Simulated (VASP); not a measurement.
Wanted: the native input for a VASP 6.6.1 run.

```
Task                   : single point
Functional             : LDA
Potentials or basis    : VASP PAW LDA potentials, release 64 (Ge_d)
Cutoff                 : 500 eV
k mesh                 : 12 × 12 × 12
Occupations            : gaussian, width 0.1 eV
Spin                   : no spin polarisation
Dipole correction      : no
Further INCAR settings : ALGO = Normal; EDIFF = 1e-06; NBANDS = 21
```

The structure of Ge lies in POSCAR:

```
Ge
1.0
    0.0000000000      2.8107739349      2.8107739349
    2.8107739349      0.0000000000      2.8107739349
    2.8107739349      2.8107739349      0.0000000000
Ge
2
Direct
    0.0000000000      0.0000000000      0.0000000000
    0.2500000000      0.2500000000      0.2500000000
```

These files were run (other wordings do the same):

INCAR

```
PREC = Accurate ; ENCUT = 500
EDIFF = 1E-6 ; ISMEAR = 0
SIGMA = 0.1 ; LREAL = F
LASPH = T ; NELM = 120
ALGO = Normal ; ISIF = 2
LWAVE = F ; LCHARG = F
NBANDS = 21 ; GGA_COMPAT = F
```

KPOINTS

```
Automatic mesh
0
Gamma
  12 12 12
```

Potentials or basis: VASP PAW LDA potentials, release 64 (Ge_d).

The run is started by

```console
$ cat potpaw_LDA.64/Ge_d/POTCAR > POTCAR
$ mpirun -np 1 vasp_std > vasp.out
```

Results of the run:

The pressure is 0.2 GPa and the band gap on the k mesh is 0.03 eV.

Caveat: the smearing spreads over this small gap.

It took 28 s on 1 thread of Intel(R) Xeon(R) Platinum 8559C (Emerald Rapids) (shared host), peak memory 0.17 GiB.
